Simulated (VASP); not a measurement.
# Fe (Im-3m) in VASP: notebook, part 2 of 2

VASP 6.6.1. The steps go on from the part before.

### 3 Density of states, PBE

This run uses another cell than the first one, of 10.53 Å³/atom, 2.326 times its volume.

Input file POSCAR:

```
Fe
1.0
   -1.3809396077      1.3809396077      1.3809396077
    1.3809396077     -1.3809396077      1.3809396077
    1.3809396077      1.3809396077     -1.3809396077
Fe
1
Direct
    0.0000000000      0.0000000000      0.0000000000
```

Input file INCAR.step1:

```
SYSTEM = Fe
ALGO = Normal
EDIFF = 1E-7
ENCUT = 520
GGA = PE
ISIF = 2
ISMEAR = -1
LASPH = .TRUE.
LCHARG = .TRUE.
LMAXMIX = 4
LREAL = .FALSE.
LWAVE = .FALSE.
NBANDS = 10
NELM = 80
PREC = Accurate
SIGMA = 0.1
```

Input file KPOINTS.step1:

```
k-points
0
G
  21 21 21
  0 0 0
```

Input file INCAR.step2:

```
SYSTEM = Fe
ALGO = Normal
EDIFF = 1E-7
ENCUT = 520
GGA = PE
ICHARG = 11
ISIF = 2
ISMEAR = -5
LASPH = .TRUE.
LCHARG = .FALSE.
LMAXMIX = 4
LORBIT = 11
LREAL = .FALSE.
LWAVE = .FALSE.
NBANDS = 10
NEDOS = 2001
NELM = 80
PREC = Accurate
SIGMA = 0.1
```

Input file KPOINTS.step2:

```
k-points
0
G
  32 32 32
  0 0 0
```

Potentials or basis: VASP PAW PBE potentials, release 64 (Fe).

The run is started by

```console
cat potpaw_PBE.64/Fe/POTCAR > POTCAR
cp INCAR.step1 INCAR
cp KPOINTS.step1 KPOINTS
mpirun -np 1 vasp_std > vasp.out
cp INCAR.step2 INCAR
cp KPOINTS.step2 KPOINTS
mpirun -np 1 vasp_std > vasp.out
```

OUTCAR:

```text
SYSTEM = Fe
   EDIFF = 1E-7
   ENCUT = 520
   GGA = PE
   ICHARG = 11
   ISIF = 2
   ISMEAR = -5
   LASPH = .TRUE.
   LORBIT = 11
   LREAL = .FALSE.
   NELM = 80
   PREC = Accurate

 ion  position               nearest neighbor table
   1  0.000  0.000  0.000-

  LATTYP: Found a body centered cubic cell.
 ALAT       =     2.7618792154

  Lattice vectors:

 A1 = (  -1.3809396077,   1.3809396077,   1.3809396077)
 A2 = (   1.3809396077,  -1.3809396077,   1.3809396077)
 A3 = (   1.3809396077,   1.3809396077,  -1.3809396077)

Analysis of symmetry for initial positions (statically):
=====================================================================
 Subroutine PRICEL returns:
 Original cell was already a primitive cell.

 Routine SETGRP: Setting up the symmetry group for a
 body centered cubic supercell.

 Subroutine GETGRP returns: Found 48 space group operations
 (whereof 48 operations were pure point group operations)
 out of a pool of 48 trial point group operations.

The static configuration has the point symmetry O_h .

[... 163 lines left out ...]
 cond. band min:       6.6893725018   @ k =   0.1562   0.0625   0.0312
 fundamental gap:     -0.0153060744
 Fermi energy:         6.6934748107

 k-point     1 :       0.0000    0.0000    0.0000
  band No.  band energies     occupation
      1      -2.1805      2.00000
      2       4.9124      2.00000
      3       4.9124      2.00000
      4       4.9124      2.00000
      5       6.6455      2.00000
      6       6.6455      2.00000
      7      32.3031      0.00000
      8      32.3031      0.00000
      9      32.3031      0.00000
     10      38.0593      0.00000
[... 287 lines left out ...]
 k-point    24 :       0.2188    0.0312    0.0000
  band No.  band energies     occupation
      1       0.0187      2.00000
      2       4.3038      2.00000
      3       4.6806      2.00000
      4       6.2055      2.00000
      5       6.3518      2.00168
      6       6.7348     -0.00287
      7      24.2864      0.00000
      8      28.7904      0.00000
      9      31.8156      0.00000
     10      32.9711      0.00000

 [... further k-points ...]
[... 5 lines left out ...]
  --------------------------------------------------------------------------------------
  -------------------------------------------------------------------------------------
  Total       -0.3663406     -0.3663406     -0.3663406      0.0000000      0.0000000      0.0000000
  in kB      -55.7200645    -55.7200645    -55.7200645      0.0000000      0.0000000      0.0000000
  external PRESSURE =     -55.7200645 kB  Pullay stress =       0.0000000 kB

 VOLUME and BASIS-vectors are now :
 -----------------------------------------------------------------------------
  energy-cutoff  :      520.00
  volume of cell :       10.53
      direct lattice vectors                 reciprocal lattice vectors
    -1.380939608  1.380939608  1.380939608     0.000000000  0.362072315  0.362072315
     1.380939608 -1.380939608  1.380939608     0.362072315  0.000000000  0.362072315
     1.380939608  1.380939608 -1.380939608     0.362072315  0.362072315  0.000000000

 POSITION                                       TOTAL-FORCE (eV/Angst)
 -----------------------------------------------------------------------------------
      0.00000      0.00000      0.00000         0.000000      0.000000     -0.000000
 -----------------------------------------------------------------------------------
    total drift:                               -0.000000      0.000000      0.000000

  FREE ENERGIE OF THE ION-ELECTRON SYSTEM (eV)
  ---------------------------------------------------
  free  energy   TOTEN  =        -7.7638303236 eV

  energy  without entropy=       -7.7638303236  energy(sigma->0) =       -7.76383032

 total charge

# of ion       s       p       d       tot
------------------------------------------
    1        0.512   0.598   6.316   7.426
```

OSZICAR.step1:

```text
N       E                     dE             d eps       ncg     rms          rms(c)
DAV:   1     0.169049902219E+02    0.16905E+02   -0.43849E+03  5972   0.107E+03
DAV:   2    -0.876721942657E+01   -0.25672E+02   -0.24493E+02  5772   0.133E+02
DAV:   3    -0.927271932838E+01   -0.50550E+00   -0.50198E+00  6426   0.234E+01
DAV:   4    -0.927472632287E+01   -0.20070E-02   -0.20068E-02  6146   0.135E+00
DAV:   5    -0.927474049672E+01   -0.14174E-04   -0.14174E-04  6246   0.110E-01    0.119E+01
DAV:   6    -0.792955888602E+01    0.13452E+01   -0.11493E+01  6178   0.530E+01    0.213E+00
DAV:   7    -0.783710441849E+01    0.92454E-01   -0.61490E-01  6270   0.118E+01    0.996E-01
DAV:   8    -0.782163214274E+01    0.15472E-01   -0.14176E-02  8574   0.118E+00    0.345E-01
DAV:   9    -0.781847315990E+01    0.31590E-02   -0.16192E-03  6860   0.331E-01    0.565E-02
DAV:  10    -0.781848062356E+01   -0.74637E-05   -0.79108E-06  6410   0.380E-02    0.136E-02
DAV:  11    -0.781847939535E+01    0.12282E-05   -0.91065E-07  6110   0.107E-02    0.102E-03
DAV:  12    -0.781847949395E+01   -0.98596E-07   -0.10873E-08  3174   0.961E-04
   1 F= -.78184795E+01 E0= -.77656261E+01  d E =-.105707E+00
```

Run time: 97 s. Hardware: 1 thread of Intel Xeon Platinum 8375C at 2.90GHz (Ice Lake), shared host; peak memory 0.28 GiB.

Results:

```
Valence electrons inside the program's atomic spheres : Fe 7.43
```

Levels at points of the mesh, in eV from the Fermi level:
| k point | band 1 | band 2 | band 3 | band 4 | band 5 | band 6 | band 7 | band 8 |
| --- | --- | --- | --- | --- | --- | --- | --- | --- |
| (0.00, 0.00, 0.00) | -8.87 | -1.78 | -1.78 | -1.78 | -0.05 | -0.05 | 25.61 | 25.61 |
| (0.50, 0.00, 0.00) | -4.88 | -3.07 | -0.07 | 0.20 | 0.49 | 1.34 | 8.52 | 18.97 |
| (0.50, 0.50, 0.50) | -4.63 | -4.63 | 1.03 | 1.03 | 1.03 | 10.55 | 10.55 | 10.55 |

Caveat: the run has no spin polarisation; tetrahedron occupations give inexact forces and stress in metals.

### 4 Density of states, PBE

This run uses another cell than the first one, of 10.53 Å³/atom, 2.326 times its volume.

POSCAR is that of step 3.

Input file INCAR.step1:

```
PREC = Accurate
ENCUT = 520
EDIFF = 1E-6
ISMEAR = -1
SIGMA = 0.1
LREAL = F
LASPH = T
NELM = 80
ALGO = Normal
ISIF = 2
LWAVE = F
LCHARG = T
LMAXMIX = 4
GGA = PE
NBANDS = 10
```

Input file KPOINTS.step1:

```
regular mesh
0
Gamma
  21 21 21
```

Input file INCAR.step2:

```
PREC = Accurate
ENCUT = 520
EDIFF = 1E-6
ISMEAR = -5
SIGMA = 0.1
LREAL = F
LASPH = T
NELM = 80
ALGO = Normal
ISIF = 2
LWAVE = F
LCHARG = F
LMAXMIX = 4
GGA = PE
LORBIT = 11
NBANDS = 10
NEDOS = 1001
ICHARG = 11
```

Input file KPOINTS.step2:

```
regular mesh
0
Gamma
  32 32 32
```

Potentials or basis: VASP PAW PBE potentials, release 64 (Fe).

The run is started by

```console
cat potpaw_PBE.64/Fe/POTCAR > POTCAR
cp INCAR.step1 INCAR
cp KPOINTS.step1 KPOINTS
mpirun -np 1 vasp_std > vasp.out
cp INCAR.step2 INCAR
cp KPOINTS.step2 KPOINTS
mpirun -np 1 vasp_std > vasp.out
```

OUTCAR:

```text
PREC = Accurate
   ENCUT = 520
   EDIFF = 1E-6
   ISMEAR = -5
   LREAL = F
   LASPH = T
   NELM = 80
   ISIF = 2
   GGA = PE
   LORBIT = 11
   ICHARG = 11

 ion  position               nearest neighbor table
   1  0.000  0.000  0.000-

  LATTYP: Found a body centered cubic cell.
 ALAT       =     2.7618792154

  Lattice vectors:

 A1 = (  -1.3809396077,   1.3809396077,   1.3809396077)
 A2 = (   1.3809396077,  -1.3809396077,   1.3809396077)
 A3 = (   1.3809396077,   1.3809396077,  -1.3809396077)

Analysis of symmetry for initial positions (statically):
=====================================================================
 Subroutine PRICEL returns:
 Original cell was already a primitive cell.

 Routine SETGRP: Setting up the symmetry group for a
 body centered cubic supercell.

 Subroutine GETGRP returns: Found 48 space group operations
 (whereof 48 operations were pure point group operations)
 out of a pool of 48 trial point group operations.

The static configuration has the point symmetry O_h .

[... 162 lines left out ...]
 val. band max:        6.7046708159   @ k =  -0.3750   0.4375   0.3125
 cond. band min:       6.6893645342   @ k =   0.1562   0.0625   0.0312
 fundamental gap:     -0.0153062817
 Fermi energy:         6.6934668876

 k-point     1 :       0.0000    0.0000    0.0000
  band No.  band energies     occupation
      1      -2.1805      2.00000
      2       4.9124      2.00000
      3       4.9124      2.00000
      4       4.9124      2.00000
      5       6.6455      2.00000
      6       6.6455      2.00000
      7      32.3031      0.00000
      8      32.3031      0.00000
      9      32.3031      0.00000
     10      38.0593      0.00000
[... 287 lines left out ...]
 k-point    24 :       0.2188    0.0312    0.0000
  band No.  band energies     occupation
      1       0.0187      2.00000
      2       4.3038      2.00000
      3       4.6806      2.00000
      4       6.2054      2.00000
      5       6.3518      2.00168
      6       6.7348     -0.00287
      7      24.2864      0.00000
      8      28.7903      0.00000
      9      31.8156      0.00000
     10      32.9711      0.00000

 [... further k-points ...]
[... 5 lines left out ...]
  --------------------------------------------------------------------------------------
  -------------------------------------------------------------------------------------
  Total       -0.3659552     -0.3659552     -0.3659552      0.0000000     -0.0000000     -0.0000000
  in kB      -55.6614482    -55.6614482    -55.6614482      0.0000000     -0.0000000     -0.0000000
  external PRESSURE =     -55.6614482 kB  Pullay stress =       0.0000000 kB

 VOLUME and BASIS-vectors are now :
 -----------------------------------------------------------------------------
  energy-cutoff  :      520.00
  volume of cell :       10.53
      direct lattice vectors                 reciprocal lattice vectors
    -1.380939608  1.380939608  1.380939608     0.000000000  0.362072315  0.362072315
     1.380939608 -1.380939608  1.380939608     0.362072315  0.000000000  0.362072315
     1.380939608  1.380939608 -1.380939608     0.362072315  0.362072315  0.000000000

 POSITION                                       TOTAL-FORCE (eV/Angst)
 -----------------------------------------------------------------------------------
      0.00000      0.00000      0.00000        -0.000000     -0.000000     -0.000000
 -----------------------------------------------------------------------------------
    total drift:                               -0.000000     -0.000000      0.000000

  FREE ENERGIE OF THE ION-ELECTRON SYSTEM (eV)
  ---------------------------------------------------
  free  energy   TOTEN  =        -7.7638302570 eV

  energy  without entropy=       -7.7638302570  energy(sigma->0) =       -7.76383026

 total charge

# of ion       s       p       d       tot
------------------------------------------
    1        0.512   0.598   6.316   7.426
```

OUTCAR.step1:

```text
PREC = Accurate
   ENCUT = 520
   EDIFF = 1E-6
   ISMEAR = -1
   LREAL = F
[... 528 lines left out ...]

 POSITION                                       TOTAL-FORCE (eV/Angst)
 -----------------------------------------------------------------------------------
      0.00000      0.00000      0.00000         0.000000     -0.000000      0.000000
 -----------------------------------------------------------------------------------
    total drift:                                0.000000      0.000000      0.000000

  FREE ENERGIE OF THE ION-ELECTRON SYSTEM (eV)
  ---------------------------------------------------
  free  energy   TOTEN  =        -7.8184795031 eV

  energy  without entropy=       -7.7127727542  energy(sigma->0) =       -7.76562613
```

Run time: 1.7 min. Hardware: 1 thread of Intel Xeon Platinum 8375C at 2.90GHz (Ice Lake), shared host; peak memory 0.28 GiB.

Results:

- Valence electrons inside the program's atomic spheres: Fe 7.43

Caveat: the run has no spin polarisation; tetrahedron occupations give inexact forces and stress in metals.
